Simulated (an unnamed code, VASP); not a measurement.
# Cd: VASP beside the unnamed code

```xyz
2
Lattice="2.8986 0.0000 0.0000 -1.4493 2.5103 0.0000 0.0000 0.0000 5.7668" Properties=species:S:1:pos:R:3 pbc="T T T"
Cd    0.0000    1.6735    1.4417
Cd    1.4493    0.8368    4.3251
```

Change from the starting cell: volume scaled by 0.9405, PAW files.

Alike in both runs: task electric field gradients; functional PBEsol; k mesh 14 × 14 × 6; occupations fermi-dirac, width 0.03 eV; no spin polarisation.

|  | VASP | unnamed code |
| --- | --- | --- |
| version | VASP 6.6.1 | unnamed code |
| potentials or method | VASP PAW PBE potentials, release 64 (Cd) | PAW with the unnamed code's default frozen-core files, scalar-relativistic |
| plane-wave cutoff (eV) | 520 | 420 |
| valence electrons in the cell | 24 | 40 |

```tsv
	VASP	unnamed code	unnamed code less VASP
pressure (GPa)	1.8	1.3	-0.43
traceless stress, the component that is largest in VASP (GPa)	-1.53	-1.31	+0.219
size of Vzz on the site where it differs most (V/Å²)	111.0	99.9	-11.08
```

VASP's potentials were made for PBE, not for PBEsol. With one functional, cell and mesh, what is left measures potentials, basis and numerics. VASP's potentials hold 24 valence electrons a cell and the unnamed code's 40, so a difference there can come from the potentials and not from the codes.

Cost of the runs:

|  | VASP | unnamed code |
| --- | --- | --- |
| wall time | not given | 6.8 s |
| run on | 1 core | 1 thread |
| processor | Intel Xeon 6975P-C (Granite Rapids) | Arm Neoverse V1 |
| launch command | `mpirun -np 1 vasp_std > vasp.out` | `dft run input.yaml --threads 1 --pin off --max-ram 2048MiB --backend cpu --events-out ev --progress --plain --runs-dir out` |

Each run was timed once on a shared host, so it is rough. A time includes anything else that the run computed. The unnamed code was a development build.
